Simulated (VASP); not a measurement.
A run of VASP 6.6.1:

The input INCAR:

```
SYSTEM = Na2S
ALGO = Normal ; EDIFF = 1E-6
ENCUT = 500 ; GGA = PE
GGA_COMPAT = .False. ; ISIF = 2
ISMEAR = 0 ; LASPH = .True.
LCHARG = .False. ; LREAL = .False.
LWAVE = .False. ; NBANDS = 17
NELM = 120 ; PREC = Accurate
SIGMA = 0.05
```

File KPOINTS:

```
k-points
0
Gamma
  6 6 6
  0 0 0
```

Contents of POSCAR:

```
Na2S
1.0
    0.0000000000      3.0019600000      3.2630000000
    3.0019600000      0.0000000000      3.2630000000
    3.0019600000      3.0019600000      0.0000000000
Na S
2 1
Direct
    0.2500000000      0.2500000000      0.2500000000
    0.7500000000      0.7500000000      0.7500000000
    0.0000000000      0.0000000000      0.0000000000
```

Potentials or basis: VASP PAW PBE potentials, release 64 (Na_pv, S).

Run with:

```bash
$ cat potpaw_PBE.64/Na_pv/POTCAR potpaw_PBE.64/S/POTCAR > POTCAR
$ mpirun -np 1 vasp_std > vasp.out
```

Hardware: 1 thread of Intel Xeon 8259CL, with other jobs on the host.

Task: Estimate the wall time of this run.

Result: Run time: 21 s on 1 thread of Intel Xeon 8259CL, with other jobs on the host, peak memory 0.15 GiB. Counts: scf iterations 14, k points 30.
